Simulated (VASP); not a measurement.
# Nb (Pm-3n) in VASP: notebook

The runs below take Nb through single point, relaxation of cell and atoms, with PBEsol.

Program: VASP 6.6.1. These are calculated values, not measurements. Logs are shortened: lines on timing, memory, paths and dates and some standing lists are left out, and cuts for length are marked.

## 1. The cell of the first run

It takes space group Pm-3n (No. 223, cubic). The conventional cell has a = 5.233 Å, b = 5.233 Å, c = 5.233 Å, α = 90.00°, β = 90.00°, γ = 90.00°. Within 3.9 Å of Nb (site symmetry m-3) lie 12 Nb at 2.93 Å. Within 3.5 Å of Nb (site symmetry -4m2) lie 14 Nb at 2.62 to 3.20 Å.

## 2. Single point, PBEsol

Contents of INCAR:

```
SYSTEM = Nb
PREC = Accurate
ENCUT = 520
EDIFF = 1E-6
ISMEAR = 0
SIGMA = 0.1
LREAL = .False.
LASPH = .True.
NELM = 100
ALGO = Fast
ISIF = 2
LWAVE = .False.
LCHARG = .False.
GGA = PS
NBANDS = 62
```

Contents of KPOINTS:

```
Automatic mesh
0
Gamma
  4 4 4
  0 0 0
```

Contents of POSCAR:

```
Nb
1.0
    5.2334220386      0.0000000000      0.0000000000
    0.0000000000      5.2334220386      0.0000000000
    0.0000000000      0.0000000000      5.2334220386
Nb
8
Direct
    0.5000000000      0.5000000000      0.5000000000
    0.0000000000      0.0000000000      0.0000000000
    0.2500000000      0.0000000000      0.5000000000
    0.5000000000      0.2500000000      0.0000000000
    0.5000000000      0.7500000000      0.0000000000
    0.7500000000      0.0000000000      0.5000000000
    0.0000000000      0.5000000000      0.7500000000
    0.0000000000      0.5000000000      0.2500000000
```

Potentials or basis: VASP PAW PBE potentials, release 64 (Nb_sv).

Started as:

```bash
$ cat potpaw_PBE.64/Nb_sv/POTCAR > POTCAR
$ mpirun -np 1 vasp_std > vasp.out
```

OUTCAR:

```text
SYSTEM = Nb
   PREC = Accurate
   ENCUT = 520
   EDIFF = 1E-6
   ISMEAR = 0
   LREAL = .False.
   LASPH = .True.
   NELM = 100
   ISIF = 2
   GGA = PS

 ion  position               nearest neighbor table
   1  0.500  0.500  0.500-   3 2.93   4 2.93   5 2.93   6 2.93   7 2.93   8 2.93   4 2.93   5 2.93
                             3 2.93   6 2.93   7 2.93   8 2.93
   2  0.000  0.000  0.000-   3 2.93   4 2.93   5 2.93   6 2.93   7 2.93   8 2.93   3 2.93   6 2.93
                             7 2.93   8 2.93   4 2.93   5 2.93
   3  0.250  0.000  0.500-   6 2.62   6 2.62   1 2.93   2 2.93   1 2.93   2 2.93
   4  0.500  0.250  0.000-   5 2.62   5 2.62   1 2.93   1 2.93   2 2.93   2 2.93
   5  0.500  0.750  0.000-   4 2.62   4 2.62   1 2.93   1 2.93   2 2.93   2 2.93
   6  0.750  0.000  0.500-   3 2.62   3 2.62   1 2.93   2 2.93   1 2.93   2 2.93
   7  0.000  0.500  0.750-   8 2.62   8 2.62   1 2.93   2 2.93   2 2.93   1 2.93
   8  0.000  0.500  0.250-   7 2.62   7 2.62   1 2.93   2 2.93   2 2.93   1 2.93

  LATTYP: Found a simple cubic cell.
 ALAT       =     5.2334220386

  Lattice vectors:

 A1 = (   5.2334220386,   0.0000000000,   0.0000000000)
 A2 = (   0.0000000000,   5.2334220386,   0.0000000000)
 A3 = (   0.0000000000,   0.0000000000,   5.2334220386)

Analysis of symmetry for initial positions (statically):
=====================================================================
 Subroutine PRICEL returns:
 Original cell was already a primitive cell.

 Routine SETGRP: Setting up the symmetry group for a
 simple cubic supercell.

 Subroutine GETGRP returns: Found 48 space group operations
 (whereof 24 operations were pure point group operations)
 out of a pool of 48 trial point group operations.

The static configuration has the point symmetry T_h .
 The point group associated with its full space group is O_h .

Analysis of symmetry for dynamics (positions and initial velocities):
=====================================================================
 Subroutine PRICEL returns:
 Original cell was already a primitive cell.

 Routine SETGRP: Setting up the symmetry group for a
 simple cubic supercell.

 Subroutine GETGRP returns: Found 48 space group operations
 (whereof 24 operations were pure point group operations)
 out of a pool of 48 trial point group operations.

The dynamic configuration has the point symmetry T_h .
 The point group associated with its full space group is O_h .

 Subroutine INISYM returns: Found 48 space group operations
 (whereof 24 operations are pure point group operations),
 and found     1 'primitive' translations

[... 100 lines left out ...]
   TEBEG  =    0.0;   TEEND  =   0.0 temperature during run
   PSTRESS=    0.0 pullay stress
   NELECT =     104.0000    total number of electrons
   NUPDOWN=      -1.0000    fix difference up-down
   EMIN   =  10.00;   EMAX   =-10.00  energy-range for DOS
   EFERMI =   0.00;   METHOD = LEGACY
   ISMEAR =     0;   SIGMA  =   0.10  broadening in eV -4-tet -1-fermi 0-gaus
   EFERMI_NEDOS =   21; number of points for ismear=-14 and -15
   IALGO  =     68    algorithm
   IMIX   =      4    mixing-type and parameters
     AMIX     =   0.40;   BMIX     =  1.00
     AMIX_MAG =   1.60;   BMIX_MAG =  1.00
  volume/ion in A,a.u.               =      17.92       120.91
  Fermi-wavevector in a.u.,A,eV,Ry     =   1.471071  2.779920 29.443671  2.164049
  Thomas-Fermi vector in A             =   2.586251
   LORBIT       =      0    0 simple, 1 ext, 2 COOP (PROOUT), +10 PAW based schemes
   GGA     = PS    functional components
   LHFCALC =     F    Hartree Fock is set to
   AEXX    =    0.0000 exact exchange contribution
   IVDW    =     0    specifies the selected vdW correction
   LEPSILON=     F    determine dielectric tensor
   LRPA    =     F    only Hartree local field effects (RPA)
 non-spin polarized calculation
 RMM-DIIS sequential band-by-band and
 Gauss-broadening in eV      SIGMA  =   0.10
  energy-cutoff  :      520.00
  volume of cell :      143.34
 maximum number of plane-waves:      3900
 NGX is ok and might be reduce to    40

 number of electron     104.0000022 magnetization

 Free energy of the ion-electron system (eV)
  ---------------------------------------------------
  ext. energy  EPLUGINS =         0.00000000
  ---------------------------------------------------
  free energy    TOTEN  =       -86.60207707 eV

  energy without entropy =      -86.53224513  energy(sigma->0) =      -86.56716110

 E-fermi :  11.2109     XC(G=0): -12.6483

 val. band max:       11.2085305667   @ k =   0.2500   0.2500   0.0000
 cond. band min:      11.2625445605   @ k =   0.2500   0.2500   0.2500
 fundamental gap:      0.0540139938
 Fermi energy:        11.2108953956

 k-point     1 :       0.0000    0.0000    0.0000
  band No.  band energies     occupation
      1     -43.2152      2.00000
      2     -43.0736      2.00000
      3     -43.0736      2.00000
      4     -42.8783      2.00000
      5     -42.8261      2.00000
      6     -42.8261      2.00000
[... 639 lines left out ...]
     61      13.4684      0.00000
     62      14.9349      0.00000

------------------------ aborting loop because EDIFF is reached ----------------------------------------

  FORCE on cell =-STRESS in cart. coord.  units (eV):
  Direction    XX          YY          ZZ          XY          YZ          ZX
  --------------------------------------------------------------------------------------
  -------------------------------------------------------------------------------------
  Total       -0.1918175     -0.1918175     -0.1918175      0.0000000      0.0000000     -0.0000000
  in kB       -2.1440829     -2.1440829     -2.1440829      0.0000000      0.0000000     -0.0000000
  external PRESSURE =      -2.1440829 kB  Pullay stress =       0.0000000 kB

 VOLUME and BASIS-vectors are now :
 -----------------------------------------------------------------------------
  energy-cutoff  :      520.00
  volume of cell :      143.34
      direct lattice vectors                 reciprocal lattice vectors
     5.233422039  0.000000000  0.000000000     0.191079564  0.000000000  0.000000000
     0.000000000  5.233422039  0.000000000     0.000000000  0.191079564  0.000000000
     0.000000000  0.000000000  5.233422039     0.000000000  0.000000000  0.191079564

 POSITION                                       TOTAL-FORCE (eV/Angst)
 -----------------------------------------------------------------------------------
      2.61671      2.61671      2.61671        -0.000000      0.000000      0.000000
      0.00000      0.00000      0.00000        -0.000000      0.000000      0.000000
      1.30836      0.00000      2.61671         0.000000     -0.000000      0.000000
      2.61671      1.30836      0.00000         0.000000     -0.000000      0.000000
      2.61671      3.92507      0.00000         0.000000      0.000000     -0.000000
      3.92507      0.00000      2.61671        -0.000000      0.000000     -0.000000
      0.00000      2.61671      3.92507         0.000000     -0.000000     -0.000000
      0.00000      2.61671      1.30836        -0.000000      0.000000      0.000000
 -----------------------------------------------------------------------------------
    total drift:                                0.000000     -0.000000      0.000000

  FREE ENERGIE OF THE ION-ELECTRON SYSTEM (eV)
  ---------------------------------------------------
  free  energy   TOTEN  =       -86.6020770725 eV

  energy  without entropy=      -86.5322451310  energy(sigma->0) =      -86.56716110
```

OSZICAR:

```text
N       E                     dE             d eps       ncg     rms          rms(c)
DAV:   1     0.149723861442E+04    0.14972E+04   -0.57471E+04  1240   0.178E+03
DAV:   2     0.431168844044E+02   -0.14541E+04   -0.14292E+04  1396   0.769E+02
DAV:   3    -0.795391742327E+02   -0.12266E+03   -0.11881E+03  2000   0.158E+02
[... 28 lines left out ...]
RMM:  32    -0.866020791931E+02   -0.25685E-05   -0.18418E-05  1527   0.190E-02    0.358E-02
RMM:  33    -0.866020776832E+02    0.15099E-05   -0.14970E-05  1522   0.172E-02    0.244E-02
RMM:  34    -0.866020767069E+02    0.97636E-06   -0.15134E-05  1488   0.177E-02    0.146E-02
RMM:  35    -0.866020769191E+02   -0.21224E-06   -0.10733E-05  1366   0.147E-02    0.104E-02
RMM:  36    -0.866020770725E+02   -0.15337E-06   -0.77939E-06  1318   0.127E-02
   1 F= -.86602077E+02 E0= -.86567161E+02  d E =-.698319E-01
```

Run time: 1.9 min. Hardware: 1 thread of Intel Xeon 6975P-C (Granite Rapids), shared host; peak memory 0.26 GiB.

What came out:

| Quantity | Value |
| --- | --- |
| Free energy | -86.6021 eV |
| Pressure | -0.2 GPa |
| Band gap on the k mesh | zero (bands 52 and 53 overlap by 0.36 eV) |

Levels at points of the mesh, in eV from the Fermi level:
```
           k point  band 49  band 50  band 51  band 52  band 53  band 54  band 55  band 56
(0.00, 0.00, 0.00)    -0.68    -0.24    -0.24    -0.24    -0.19    -0.19     0.59     0.59
(0.50, 0.00, 0.00)    -0.06    -0.06     0.07     0.07     0.18     0.18     0.39     0.39
(0.50, 0.50, 0.00)    -0.50    -0.37    -0.27    -0.27    -0.09     0.25     0.25     1.37
(0.50, 0.50, 0.50)    -0.99    -0.99     0.16     0.16     0.16     0.16     0.16     0.16
```

Caveat: the PAW data sets were made with another functional, which shifts forces and pressure a little.

## 3. Single point, PBEsol

This run uses another cell than the first one, of 18.50 Å³/atom.

INCAR, as its differences from that of step 2:

```diff
@@ -8,3 +8,3 @@
 LASPH = .True.
-NELM = 100
+NELM = 80
 ALGO = Fast
```

KPOINTS is that of step 2.

POSCAR, as its differences from that of step 2:

```diff
@@ -2,5 +2,5 @@
 1.0
-    5.2334220386      0.0000000000      0.0000000000
-    0.0000000000      5.2334220386      0.0000000000
-    0.0000000000      0.0000000000      5.2334220386
+    5.2900020448      0.0000000000      0.0000000000
+    0.0000000000      5.2900020448      0.0000000000
+    0.0000000000      0.0000000000      5.2900020448
 Nb
```

Potentials or basis: VASP PAW PBE potentials, release 64 (Nb_sv).

Started as:

```bash
$ cat potpaw_PBE.64/Nb_sv/POTCAR > POTCAR
$ mpirun -np 1 vasp_std > vasp.out
```

It took 2 min on 1 thread of Intel Xeon 6975P-C (Granite Rapids), shared host; peak memory 0.26 GiB.

It converged, with:

| Quantity | Value |
| --- | --- |
| Free energy | -86.5242 eV |
| Pressure | -5.2 GPa |
| Band gap on the k mesh | zero (bands 52 and 53 overlap by 0.28 eV) |

Levels at points of the mesh, in eV from the Fermi level:
| k point | band 50 | band 51 | band 52 | band 53 | band 54 | band 55 |
| --- | --- | --- | --- | --- | --- | --- |
| (0.00, 0.00, 0.00) | -0.29 | -0.29 | -0.29 | -0.17 | -0.17 | 0.60 |
| (0.50, 0.00, 0.00) | -0.06 | 0.09 | 0.09 | 0.16 | 0.16 | 0.35 |
| (0.50, 0.50, 0.00) | -0.39 | -0.28 | -0.28 | -0.05 | 0.30 | 0.30 |
| (0.50, 0.50, 0.50) | -0.92 | 0.11 | 0.11 | 0.11 | 0.11 | 0.11 |

Caveat: the cell stands under tension; the PAW data sets were made with another functional, which shifts forces and pressure a little.

## 4. Relaxation of cell and atoms, PBEsol

This run uses another cell than the first one, of 18.50 Å³/atom.

Contents of INCAR:

```
SYSTEM = Nb
ALGO = Fast ; EDIFF = 1E-6
EDIFFG = -0.04 ; ENCUT = 600
GGA = PS ; IBRION = 2
ISIF = 3 ; ISMEAR = 0
LASPH = .True. ; LCHARG = .False.
LREAL = .False. ; LWAVE = .False.
NELM = 80 ; NSW = 90
PREC = Accurate ; SIGMA = 0.1
```

Contents of KPOINTS:

```
k-points
0
Gamma
  4 4 4
  0 0 0
```

POSCAR is that of step 3.

Started as:

```bash
$ cat potpaw_PBE.64/Nb_sv/POTCAR > POTCAR
$ mpirun -np 1 vasp_std > vasp.out
```

Run time: 7.1 min. Hardware: 1 thread of Intel Xeon 6975P-C (Granite Rapids), shared host; peak memory 0.31 GiB.

Results (log left out):

- Free energy: -86.6064 eV
- Relaxed volume: 17.91 Å³/atom
- Relaxed cell: a = 5.233 Å, b = 5.233 Å, c = 5.233 Å, α = 90.00°, β = 90.00°, γ = 90.00°
- Space group after relaxing (to 0.1 Å): Pm-3n (No. 223)
- Energy gained by relaxing: 10.1 meV/atom
- Ionic steps: 3
- Pressure after relaxing: -0.1 GPa
- Band gap on the k mesh: zero (bands 52 and 53 overlap by 0.36 eV)

The path:
```tsv
step	energy change (eV)	largest force (eV/Å)	pressure (GPa)	volume (Å³)
1	0.0000	0.0000	-5.21	148.04
2	0.1533	0.0000	10.23	135.50
3	-0.0811	0.0000	-0.09	143.26
```

Final structure:
```
Nb
1.0
     5.23251    0.00000    0.00000
     0.00000    5.23251    0.00000
     0.00000    0.00000    5.23251
Nb
8
Direct
  0.50000 0.50000 0.50000
  0.00000 0.00000 0.00000
  0.25000 0.00000 0.50000
  0.50000 0.25000 0.00000
  0.50000 0.75000 0.00000
  0.75000 0.00000 0.50000
  0.00000 0.50000 0.75000
  0.00000 0.50000 0.25000
```

Levels at points of the mesh, in eV from the Fermi level:
```
           k point  band 49  band 50  band 51  band 52  band 53  band 54  band 55  band 56
(0.00, 0.00, 0.00)    -0.68    -0.24    -0.24    -0.24    -0.19    -0.19     0.59     0.59
(0.50, 0.00, 0.00)    -0.06    -0.06     0.07     0.07     0.18     0.18     0.39     0.39
(0.50, 0.50, 0.00)    -0.50    -0.37    -0.27    -0.27    -0.09     0.25     0.25     1.37
(0.50, 0.50, 0.50)    -0.99    -0.99     0.16     0.16     0.16     0.16     0.16     0.16
```

Caveat: the PAW data sets were made with another functional, which shifts forces and pressure a little.

## 5. Overview

| task | cell | cutoff (eV) | gap on the mesh (eV) | pressure (GPa) |
| --- | --- | --- | --- | --- |
| single point | a = 5.233 Å, 8 atoms | 520 | none | -0.2 |
| single point | a = 5.290 Å, 8 atoms | 520 | none | -5.2 |
| relaxation of cell and atoms | relaxed from a = 5.290 Å, 8 atoms | 600 | none | -0.1 |

Alike in all rows: level PBEsol; potentials or basis VASP PAW PBE potentials, release 64 (Nb_sv); no spin polarisation; k mesh 4 × 4 × 4; smearing gaussian 0.1 eV.

Caveats: the PAW data sets were made with another functional, which shifts forces and pressure a little; the cell stands under tension (at least some runs).

Absolute energies hang on the potentials; compare differences alone.

The gap in the log of VASP goes by the Fermi energy; the results here count the filled bands.